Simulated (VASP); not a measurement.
Wanted: the native input for a VASP 6.6.1 run.

```
Task                   : single point
Functional             : PBE
Potentials or basis    : VASP PAW PBE potentials, release 64 (Zr_sv, W_sv, Se)
Cutoff                 : 500 eV
k mesh                 : 3 × 3 × 3
Occupations            : gaussian, width 0.15 eV
Spin                   : no spin polarisation
Dipole correction      : no
Further INCAR settings : ALGO = Normal; EDIFF = 1e-06; NBANDS = 30
```

The structure of ZrWSe3 lies in POSCAR:

```
ZrWSe3
1.0
    3.7319105490      2.1546195587      2.2953622700
   -3.7319105490      2.1546195587      2.2953622700
    0.0000000000     -4.3092391214      2.2953622663
Zr W Se
1 1 3
Direct
    1.0104419620      1.0104419620      1.0104419620
    0.5708123383      0.5708123383      0.5708123383
    0.4350124561      0.4350124561      1.0047208076
    0.4350124561      1.0047208076      0.4350124561
    1.0047208076      0.4350124561      0.4350124561
```

The cell was generated, and may not be a known phase.

These files were run (other wordings do the same):

INCAR

```
ALGO = Normal
EDIFF = 1E-6
ENCUT = 500
GGA = PE
GGA_COMPAT = F
ISIF = 2
ISMEAR = 0
LASPH = T
LCHARG = F
LREAL = F
LWAVE = F
NBANDS = 30
NELM = 120
PREC = Accurate
SIGMA = 0.15
```

KPOINTS

```
k-points
0
Gamma
  3 3 3
```

Potentials or basis: VASP PAW PBE potentials, release 64 (Zr_sv, W_sv, Se).

Command:

```bash
$ cat potpaw_PBE.64/Zr_sv/POTCAR potpaw_PBE.64/W_sv/POTCAR potpaw_PBE.64/Se/POTCAR > POTCAR
$ mpirun -np 1 vasp_std > vasp.out
```

It gave:

| Property | Result |
| --- | --- |
| Pressure | 0.3 GPa |
| Largest force | 0.042 eV/Å |
| Band gap on the k mesh | zero (bands 22 and 23 overlap by 0.60 eV) |

Caveat: the k points lie up to 0.44 Å⁻¹ apart, too coarse for converged energies and pressures of a metal; spin-orbit coupling is left out, which moves the levels of the heavy elements.

Wall time 23 s on 1 thread of Intel Xeon 8481C, with other jobs on the host, peak memory 0.21 GiB.
